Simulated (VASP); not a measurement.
# CoO (Fm-3m) in VASP: notebook

Aim: see how the results for CoO move with the level of theory and the settings. Levels: PBEsol, PBE, PBEsol+D4. Tasks: single point.

All numbers are computed with VASP 6.6.1; they aren't measurements. Logs are shortened: lines on timing, memory, paths and dates and some standing lists are left out, and cuts for length are marked.

## 1. The cell of the first run

Symmetry: Fm-3m, No. 225, cubic system. The conventional cell has a = 4.176 Å, b = 4.176 Å, c = 4.176 Å, α = 90.00°, β = 90.00°, γ = 90.00°. Within 2.8 Å of Co (site symmetry m-3m) lie 6 O at 2.09 Å. Within 2.8 Å of O (site symmetry m-3m) lie 6 Co at 2.09 Å.

## 2. Single point, PBEsol, collinear spin, ferromagnetic start (volume scaled by 0.94)

File INCAR:

```
SYSTEM = CoO
PREC = Accurate
ENCUT = 520
EDIFF = 1E-7
ISMEAR = -1
SIGMA = 0.05
LREAL = .False.
LASPH = .True.
NELM = 150
ALGO = Normal
ISIF = 2
LWAVE = .False.
LCHARG = .False.
ISPIN = 2
MAGMOM = 2 0
LORBIT = 11
LMAXMIX = 4
GGA = PS
NBANDS = 18
```

File KPOINTS:

```
regular mesh
0
Gamma
  11 11 11
  0 0 0
```

File POSCAR:

```
CoO
1.0
    0.0000000000      2.0879877907      2.0879877907
    2.0879877907      0.0000000000      2.0879877907
    2.0879877907      2.0879877907      0.0000000000
Co O
1 1
Direct
    0.0000000000      0.0000000000      0.0000000000
    0.5000000000      0.5000000000      0.5000000000
```

Potentials or basis: VASP PAW PBE potentials, release 64 (Co, O).

On the command line:

```console
$ cat potpaw_PBE.64/Co/POTCAR potpaw_PBE.64/O/POTCAR > POTCAR
$ mpirun -np 1 vasp_std > vasp.out
```

OUTCAR:

```text
SYSTEM = CoO
   PREC = Accurate
   ENCUT = 520
   EDIFF = 1E-7
   ISMEAR = -1
   LREAL = .False.
   LASPH = .True.
   NELM = 150
   ISIF = 2
   ISPIN = 2
   LORBIT = 11
   GGA = PS

 ion  position               nearest neighbor table
   1  0.000  0.000  0.000-   2 2.09   2 2.09   2 2.09   2 2.09   2 2.09   2 2.09
   2  0.500  0.500  0.500-   1 2.09   1 2.09   1 2.09   1 2.09   1 2.09   1 2.09

  LATTYP: Found a face centered cubic cell.
 ALAT       =     4.1759755814

  Lattice vectors:

 A1 = (   0.0000000000,   2.0879877907,   2.0879877907)
 A2 = (   2.0879877907,   0.0000000000,   2.0879877907)
 A3 = (   2.0879877907,   2.0879877907,   0.0000000000)

Analysis of symmetry for initial positions (statically):
[... 25 lines left out ...]
The dynamic configuration has the point symmetry O_h .

Analysis of structural, dynamic, and magnetic symmetry:
=====================================================================
 Subroutine PRICEL returns:
[... 7 lines left out ...]
 out of a pool of 48 trial point group operations.

The overall configuration has the point symmetry O_h .

 Subroutine INISYM returns: Found 48 space group operations
[... 5 lines left out ...]
                                     Primitive cell

  volume of cell :      18.2060

  direct lattice vectors                    reciprocal lattice vectors
     0.000000000  2.087987791  2.087987791    -0.239465002  0.239465002  0.239465002
     2.087987791  0.000000000  2.087987791     0.239465002 -0.239465002  0.239465002
     2.087987791  2.087987791  0.000000000     0.239465002  0.239465002 -0.239465002

  length of vectors
     2.952860652  2.952860652  2.952860652     0.414765550  0.414765550  0.414765550

  position of ions in fractional coordinates (direct lattice)
     0.000000000  0.000000000  0.000000000
     0.500000000  0.500000000  0.500000000

  ion indices of the primitive-cell ions
   primitive index   ion index
                 1           1
                 2           2

----------------------------------------------------------------------------------------

 KPOINTS: regular mesh

Automatic generation of k-mesh.
 Grid dimensions read from file:
 generate k-points for:   11   11   11

 Generating k-lattice:

  Cartesian coordinates                     Fractional coordinates (reciprocal lattice)
    -0.021769546  0.021769546  0.021769546     0.090909091  0.000000000  0.000000000
     0.021769546 -0.021769546  0.021769546     0.000000000  0.090909091  0.000000000
     0.021769546  0.021769546 -0.021769546     0.000000000  0.000000000  0.090909091

  Length of vectors
     0.037705959  0.037705959  0.037705959

  Shift w.r.t. Gamma in fractional coordinates (k-lattice)
     0.000000000  0.000000000  0.000000000

 Subroutine IBZKPT returns following result:
 ===========================================

 Found     56 irreducible k-points:

 Following reciprocal coordinates:
            Coordinates               Weight
  0.000000  0.000000  0.000000      1.000000
  0.090909  0.000000  0.000000      8.000000
  0.181818  0.000000  0.000000      8.000000
  0.272727  0.000000  0.000000      8.000000
  0.363636  0.000000  0.000000      8.000000
  0.454545  0.000000  0.000000      8.000000
[... 16 lines left out ...]
 -0.272727  0.181818  0.000000     24.000000
 -0.181818  0.181818  0.000000     12.000000
 [... further k-points ...]
   k-points           NKPTS =     56   k-points in BZ     NKDIM =     56   number of bands    NBANDS=     18
   number of dos      NEDOS =    301   number of ions     NIONS =      2
   total plane-waves  NPLWV =  13824
   dimension x,y,z NGX =    24 NGY =   24 NGZ =   24
   dimension x,y,z NGXF=    48 NGYF=   48 NGZF=   48
   ions per type =               1   1
   NGX,Y,Z   is equivalent  to a cutoff of  13.51, 13.51, 13.51 a.u.
   NGXF,Y,Z  is equivalent  to a cutoff of  27.02, 27.02, 27.02 a.u.
 SYSTEM =  CoO
   PREC   = accura    normal or accurate (medium, high low for compatibility)
   ISTART =      0    job   : 0-new  1-cont  2-samecut
   ICHARG =      2    charge: 1-file 2-atom 10-const
   ISPIN  =      2    spin polarized calculation?
   LNONCOLLINEAR =      F non collinear calculations
   LSORBIT =      F    spin-orbit coupling
   LASPH  =      T    aspherical Exc in radial PAW
   ENCUT  =  520.0 eV  38.22 Ry    6.18 a.u.   5.49  5.49  5.49*2*pi/ulx,y,z
   NELM   =    150;   NELMIN=  2; NELMDL= -5     # of ELM steps
   EDIFF  = 0.1E-06   stopping-criterion for ELM
   LREAL  =      F    real-space projection
   EDIFFG = 0.1E-05   stopping-criterion for IOM
   NSW    =      0    number of steps for IOM
   IBRION =     -1    ionic relax: 0-MD 1-quasi-New 2-CG
   NFREE  =      0    steps in history (QN), initial steepest desc. (CG)
   ISIF   =      2    stress and relaxation
   ISYM   =      2    0-nonsym 1-usesym 2-fastsym
   POTIM  = 0.5000    time-step for ionic-motion
   TEBEG  =    0.0;   TEEND  =   0.0 temperature during run
   PSTRESS=    0.0 pullay stress
   NELECT =      15.0000    total number of electrons
   NUPDOWN=      -1.0000    fix difference up-down
   EMIN   =  10.00;   EMAX   =-10.00  energy-range for DOS
   EFERMI =   0.00;   METHOD = LEGACY
   ISMEAR =    -1;   SIGMA  =   0.05  broadening in eV -4-tet -1-fermi 0-gaus
   EFERMI_NEDOS =   21; number of points for ismear=-14 and -15
   IALGO  =     38    algorithm
   IMIX   =      4    mixing-type and parameters
     AMIX     =   0.40;   BMIX     =  1.00
     AMIX_MAG =   1.60;   BMIX_MAG =  1.00
  volume/ion in A,a.u.               =       9.10        61.43
  Fermi-wavevector in a.u.,A,eV,Ry     =   1.534737  2.900232 32.047403  2.355418
  Thomas-Fermi vector in A             =   2.641623
   LORBIT       =     11    0 simple, 1 ext, 2 COOP (PROOUT), +10 PAW based schemes
   GGA     = PS    functional components
   LHFCALC =     F    Hartree Fock is set to
   AEXX    =    0.0000 exact exchange contribution
   IVDW    =     0    specifies the selected vdW correction
   LEPSILON=     F    determine dielectric tensor
   LRPA    =     F    only Hartree local field effects (RPA)
 spin polarized calculation
  energy-cutoff  :      520.00
  volume of cell :       18.21
 maximum number of plane-waves:       531
 NGX is ok and might be reduce to    24
   NGX = 11   NGY = 11   NGZ = 11

 number of electron      14.9999997 magnetization       2.7813422

 Free energy of the ion-electron system (eV)
  ---------------------------------------------------
  ext. energy  EPLUGINS =         0.00000000
  ---------------------------------------------------
  free energy    TOTEN  =       -14.00418736 eV

  energy without entropy =      -13.97153048  energy(sigma->0) =      -13.98785892

 E-fermi :   8.6856     XC(G=0): -13.0076

 val. band max:        8.6822861271   @ k =   0.4545   0.2727   0.0909
 cond. band min:       8.7027279686   @ k =   0.3636   0.1818   0.0000
 fundamental gap:      0.0204418415
 Fermi energy:         8.6855877555

 spin component 1

 k-point     1 :       0.0000    0.0000    0.0000
  band No.  band energies     occupation
      1     -12.1160      1.00000
      2       5.1906      1.00000
      3       5.1906      1.00000
      4       5.1906      1.00000
      5       5.4157      1.00000
      6       5.4157      1.00000
[... 10 lines left out ...]
     17      31.0395      0.00000
     18      34.1760      0.00000

 k-point     2 :       0.0909    0.0000    0.0000
  band No.  band energies     occupation
      1     -12.0193      1.00000
      2       4.3265      1.00000
      3       4.3953      1.00000
      4       4.3953      1.00000
      5       5.5633      1.00000
      6       5.5633      1.00000
[... 10 lines left out ...]
     17      32.0470      0.00000
     18      35.6538      0.00000

 k-point     3 :       0.1818    0.0000    0.0000
  band No.  band energies     occupation
      1     -11.7488      1.00000
      2       2.9732      1.00000
      3       3.5968      1.00000
      4       3.5968      1.00000
      5       5.7368      1.00000
      6       5.7368      1.00000
[... 412 lines left out ...]
 k-point    23 :      -0.2727    0.1818    0.0000
  band No.  band energies     occupation
      1     -10.9494      1.00000
      2       0.8934      1.00000
      3       2.4287      1.00000
      4       2.7132      1.00000
      5       6.0775      1.00000
      6       6.1274      1.00000
[... 10 lines left out ...]
     17      37.0774      0.00000
     18      38.9764      0.00000

 k-point    24 :      -0.1818    0.1818    0.0000
  band No.  band energies     occupation
      1     -11.2693      1.00000
      2       1.5182      1.00000
      3       2.6982      1.00000
      4       3.2645      1.00000
      5       5.8899      1.00000
      6       5.9933      1.00000
[... 10 lines left out ...]
     17      37.2445      0.00000
     18      38.9707      0.00000

 [... further k-points ...]

 spin component 2

 k-point     1 :       0.0000    0.0000    0.0000
  band No.  band energies     occupation
      1     -11.6252      1.00000
      2       5.7504      1.00000
      3       5.7504      1.00000
      4       5.7504      1.00000
      5       7.4404      1.00000
      6       7.4404      1.00000
[... 10 lines left out ...]
     17      31.9602      0.00000
     18      34.9959      0.00000

 k-point     2 :       0.0909    0.0000    0.0000
  band No.  band energies     occupation
      1     -11.5262      1.00000
      2       5.0151      1.00000
      3       5.4212      1.00000
      4       5.4212      1.00000
      5       7.5539      1.00000
      6       7.5540      1.00000
[... 10 lines left out ...]
     17      32.8612      0.00000
     18      36.5106      0.00000

 k-point     3 :       0.1818    0.0000    0.0000
  band No.  band energies     occupation
      1     -11.2495      1.00000
      2       3.6281      1.00000
      3       4.7901      1.00000
      4       4.7901      1.00000
      5       7.7892      1.00000
      6       7.7892      1.00000
[... 412 lines left out ...]
 k-point    23 :      -0.2727    0.1818    0.0000
  band No.  band energies     occupation
      1     -10.4229      1.00000
      2       1.5533      1.00000
      3       3.5072      1.00000
      4       3.7131      1.00000
      5       8.1304      0.99998
      6       8.4654      0.98791
[... 10 lines left out ...]
     17      37.5579      0.00000
     18      39.6020      0.00000

 k-point    24 :      -0.1818    0.1818    0.0000
  band No.  band energies     occupation
      1     -10.7552      1.00000
      2       2.2331      1.00000
      3       4.0049      1.00000
      4       4.0413      1.00000
      5       7.8976      1.00000
      6       8.3495      0.99880
[... 10 lines left out ...]
     17      37.8672      0.00000
     18      39.5785      0.00000

 [... further k-points ...]
[... 5 lines left out ...]
  --------------------------------------------------------------------------------------
  -------------------------------------------------------------------------------------
  Total       -0.1373786     -0.1373786     -0.1373786     -0.0000000      0.0000000     -0.0000000
  in kB      -12.0897104    -12.0897104    -12.0897104     -0.0000000      0.0000000     -0.0000000
  external PRESSURE =     -12.0897104 kB  Pullay stress =       0.0000000 kB

 VOLUME and BASIS-vectors are now :
 -----------------------------------------------------------------------------
  energy-cutoff  :      520.00
  volume of cell :       18.21
      direct lattice vectors                 reciprocal lattice vectors
     0.000000000  2.087987791  2.087987791    -0.239465002  0.239465002  0.239465002
     2.087987791  0.000000000  2.087987791     0.239465002 -0.239465002  0.239465002
     2.087987791  2.087987791  0.000000000     0.239465002  0.239465002 -0.239465002

 POSITION                                       TOTAL-FORCE (eV/Angst)
 -----------------------------------------------------------------------------------
      0.00000      0.00000      0.00000         0.000000     -0.000000     -0.000000
      2.08799      2.08799      2.08799        -0.000000      0.000000      0.000000
 -----------------------------------------------------------------------------------
    total drift:                                0.000000     -0.000000     -0.000000

  FREE ENERGIE OF THE ION-ELECTRON SYSTEM (eV)
  ---------------------------------------------------
  free  energy   TOTEN  =       -14.0041873602 eV

  energy  without entropy=      -13.9715304784  energy(sigma->0) =      -13.98785892

 total charge

# of ion       s       p       d       tot
------------------------------------------
    1        0.314   0.402   7.199   7.915
    2        1.552   3.424   0.000   4.976
--------------------------------------------------
tot          1.866   3.827   7.199  12.891

 magnetization (x)

# of ion       s       p       d       tot
------------------------------------------
    1        0.021   0.019   2.411   2.450
    2        0.031   0.252   0.000   0.283
--------------------------------------------------
tot          0.051   0.271   2.411   2.733
```

It took 33 s on 1 thread of Intel Xeon 6975P-C, shared host; peak memory 0.17 GiB.

Results:

```
Free energy                                           : -14.0042 eV
Pressure                                              : -1.2 GPa
Net moment                                            : 2.78 μB per cell
Site moments                                          : Co +2.45; O +0.28 μB
Valence electrons inside the program's atomic spheres : Co 7.92; O 4.98
```

Caveat: the cell differs from its parent crystal (volume scaled by 0.94); the PAW data sets were made with another functional, which shifts forces and pressure a little; a cell with one magnetic atom can't hold antiferromagnetic order, which such compounds often take; semilocal functionals often make such compounds metallic where correlation or magnetic order opens a gap, which also shifts bond lengths.

## 3. Single point, PBEsol, collinear spin, ferromagnetic start (volume scaled by 0.96)

File INCAR:

```
  ALGO = Normal
  EDIFF = 1E-6
  ENCUT = 520
  GGA = PS
  ISIF = 2
  ISMEAR = -1
  ISPIN = 2
  LASPH = True
  LCHARG = False
  LMAXMIX = 4
  LORBIT = 11
  LREAL = False
  LWAVE = False
  MAGMOM = 2 0
  NBANDS = 18
  NELM = 150
  PREC = Accurate
  SIGMA = 0.05
```

File KPOINTS:

```
k-points
0
Gamma
  11 11 11
```

File POSCAR:

```
CoO
1.0
    0.0000000000      2.1026924146      2.1026924146
    2.1026924146      0.0000000000      2.1026924146
    2.1026924146      2.1026924146      0.0000000000
Co O
1 1
Direct
    0.0000000000      0.0000000000      0.0000000000
    0.5000000000      0.5000000000      0.5000000000
```

Potentials or basis: VASP PAW PBE potentials, release 64 (Co, O).

On the command line:

```console
$ cat potpaw_PBE.64/Co/POTCAR potpaw_PBE.64/O/POTCAR > POTCAR
$ mpirun -np 1 vasp_std > vasp.out
```

Wall time 31 s (1 thread of Intel Xeon 6975P-C, shared host); peak memory 0.17 GiB.

It converged, with:

* Free energy: -13.9972 eV
* Pressure: -5.2 GPa
* Net moment: 2.84 μB per cell
* Site moments: Co +2.49; O +0.29 μB
* Valence electrons inside the program's atomic spheres: Co 7.87; O 4.97

Levels at points of the mesh, in eV from the Fermi level:
Spin up:
```csv
k point,band 5,band 6,band 7,band 8,band 9,band 10,band 11,band 12,band 13,band 14
"(0.00, 0.00, 0.00)",-3.28,-3.28,-3.16,-3.16,-3.16,1.05,16.68,18.22,18.22,18.22
```
Spin down:
```tsv
k point	band 4	band 5	band 6	band 7	band 8	band 9
(0.00, 0.00, 0.00)	-2.82	-1.19	-1.19	-1.19	-0.20	-0.20
```

Caveat: the cell differs from its parent crystal (volume scaled by 0.96); the PAW data sets were made with another functional, which shifts forces and pressure a little; a cell with one magnetic atom can't hold antiferromagnetic order, which such compounds often take; semilocal functionals often make such compounds metallic where correlation or magnetic order opens a gap, which also shifts bond lengths.

## 4. Single point, PBE

This run uses another cell than the first one, of 9.68 Å³/atom, 1.064 times its volume.

File INCAR:

```
PREC = Accurate ; ENCUT = 520
EDIFF = 1E-6 ; ISMEAR = -1
SIGMA = 0.05 ; LREAL = False
LASPH = True ; NELM = 60
ALGO = Normal ; ISIF = 2
LWAVE = False ; LCHARG = False
GGA = PE ; NBANDS = 14
```

File KPOINTS:

```
Automatic mesh
0
Gamma
  11 11 11
```

File POSCAR:

```
CoO
1.0
    0.0000000000      2.1315000000      2.1315000000
    2.1315000000      0.0000000000      2.1315000000
    2.1315000000      2.1315000000      0.0000000000
Co O
1 1
Direct
    0.0000000000      0.0000000000      0.0000000000
    0.5000000000      0.5000000000      0.5000000000
```

On the command line:

```console
$ cat potpaw_PBE.64/Co/POTCAR potpaw_PBE.64/O/POTCAR > POTCAR
$ mpirun -np 1 vasp_std > vasp.out
```

It took 9 s on 1 thread of Intel Xeon 6975P-C, shared host; peak memory 0.14 GiB.

It converged, with:

```yaml
Free_energy: -12.5816 eV
Pressure: -19.6 GPa
```

Levels at points of the mesh, in eV from the Fermi level:
```csv
k point,band 5,band 6,band 7,band 8,band 9,band 10,band 11,band 12
"(0.00, 0.00, 0.00)",-1.36,-1.36,-1.36,-0.99,-0.99,1.33,17.06,18.66
```

Caveat: an odd number of electrons without spin polarisation forces a metal; a magnetic or distorted state may lie lower; the run has no spin polarisation; semilocal functionals often make such compounds metallic where correlation or magnetic order opens a gap, which also shifts bond lengths. Spin polarisation is off, so any magnetic state and its effect on volume and gap are missing.

## 5. Single point, PBE, collinear spin, ferromagnetic start

This run uses another cell than the first one, of 9.68 Å³/atom, 1.064 times its volume.

File INCAR:

```
PREC = Accurate ; ENCUT = 520
EDIFF = 1E-6 ; ISMEAR = -1
SIGMA = 0.05 ; LREAL = F
LASPH = T ; NELM = 150
ALGO = Normal ; ISIF = 2
LWAVE = F ; LCHARG = F
ISPIN = 2 ; MAGMOM = 1.71 0
LORBIT = 11 ; LMAXMIX = 4
GGA = PE ; NBANDS = 18
```

File KPOINTS:

```
regular mesh
0
Gamma
  11 11 11
```

POSCAR is that of step 4.

On the command line:

```console
$ cat potpaw_PBE.64/Co/POTCAR potpaw_PBE.64/O/POTCAR > POTCAR
$ mpirun -np 1 vasp_std > vasp.out
```

Run time: 32 s. Hardware: 1 thread of Intel Xeon 6975P-C, shared host; peak memory 0.17 GiB.

The run converged. Its results:

```yaml
Free_energy: -13.0624 eV
Pressure: -2.3 GPa
Net_moment: 2.90 μB per cell
Site_moments: Co +2.55; O +0.29 μB
Valence_electrons_inside_the_program's_atomic_spheres: Co 7.79; O 4.98
```

Levels at points of the mesh, in eV from the Fermi level:
Spin up:
| k point | band 6 | band 7 | band 8 | band 9 | band 10 | band 11 | band 12 | band 13 |
| --- | --- | --- | --- | --- | --- | --- | --- | --- |
| (0.00, 0.00, 0.00) | -3.10 | -3.05 | -3.05 | -3.05 | 1.00 | 16.86 | 18.13 | 18.13 |
Spin down:
| k point | band 2 | band 3 | band 4 | band 5 | band 6 | band 7 | band 8 | band 9 | band 10 | band 11 |
| --- | --- | --- | --- | --- | --- | --- | --- | --- | --- | --- |
| (0.00, 0.00, 0.00) | -2.54 | -2.54 | -2.54 | -1.09 | -1.09 | -1.09 | 0.07 | 0.07 | 1.53 | 16.77 |

Caveat: a cell with one magnetic atom can't hold antiferromagnetic order, which such compounds often take; semilocal functionals often make such compounds metallic where correlation or magnetic order opens a gap, which also shifts bond lengths.

(Part 1 of 2 ends here.)
